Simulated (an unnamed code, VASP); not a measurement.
**One calculation of P, two programs**

The input INCAR:

```
SYSTEM = P
  ALGO = Normal
  EDIFF = 1E-6
  ENCUT = 520
  GGA = PE
  ISIF = 2
  ISMEAR = 0
  IVDW = 12
  LASPH = .TRUE.
  LCHARG = .TRUE.
  LELF = .TRUE.
  LREAL = .FALSE.
  LVHAR = .TRUE.
  LWAVE = .FALSE.
  NBANDS = 18
  NELM = 60
  PREC = Accurate
  SIGMA = 0.1
```

KPOINTS

```
k-points
0
G
  14 14 10
  0 0 0
```

POSCAR

```
P
1.0
    1.6582000000     -5.2420000000      0.0000000000
    1.6582000000      5.2420000000      0.0000000000
    0.0000000000      0.0000000000      4.3793000000
P
4
Direct
    0.8983800000      0.1016200000      0.0806800000
    0.6016200000      0.3983800000      0.5806800000
    0.1016200000      0.8983800000      0.9193200000
    0.3983800000      0.6016200000      0.4193200000
```

Input for the unnamed code:

```yaml
crystal:
  lattice:
    - [1.6582, -5.242, 0.0]
    - [1.6582, 5.242, 0.0]
    - [0.0, 0.0, 4.3793]
  atoms:
    - { symbol: P, position: [0.89838, 0.10162, 0.08068] }
    - { symbol: P, position: [0.60162, 0.39838, 0.58068] }
    - { symbol: P, position: [0.10162, 0.89838, 0.91932] }
    - { symbol: P, position: [0.39838, 0.60162, 0.41932] }
basis:
  ecutwfc: 420
kpoints:
  mp_grid: { grid: [14, 14, 10] }
hamiltonian:
  xc: pbe
  dispersion: d3bj
scf:
  occupations: { method: gaussian, width: 0.1 }
output:
  forces: true
  stress: true
  eigenvalues: true
  populations: true
```

Alike in both runs: task single point; functional PBE; dispersion D3(BJ); k mesh 14 × 14 × 10; occupations gaussian, width 0.1 eV; no spin polarisation.

```csv
,VASP,unnamed code
version,VASP 6.6.1,unnamed code
potentials or method,"VASP PAW PBE potentials, release 64 (P)","scalar-relativistic, plane waves, PAW"
plane-wave cutoff (eV),520,420
valence electrons in the cell,20,20
```

The unnamed code gave:

* gap on the k mesh at the Fermi level (eV): none
* pressure (GPa): -1.1
* traceless stress, the component that is largest in VASP (GPa): 0.71
* rms of the force components (eV/Å): 0.075

Q: What did VASP give for the same quantities?

A: gap on the k mesh at the Fermi level (eV): none; pressure (GPa): -1.4; traceless stress, the component that is largest in VASP (GPa): 0.70; rms of the force components (eV/Å): 0.044.

Atom by atom the forces differ by 0.032 eV/Å (rms over components). A gap of «none» marks a metal or a gap that the smearing closes.

Time and hardware:

|  | unnamed code | VASP |
| --- | --- | --- |
| wall time | 13 s | not given |
| run on | 2 threads | 1 core |
| processor | Arm Neoverse V1 | Intel Xeon 8259CL |
| launch command | `dft run input.yaml --threads 2 --pin off --max-ram 5120MiB --backend cpu --events-out ev --progress --plain --runs-dir out` | `mpirun -np 1 vasp_std > vasp.out` |

Each time is that of a single run on a shared host, so it is rough. A time includes anything else that the run computed. The unnamed code was a development build. These times show the scale of the cost.
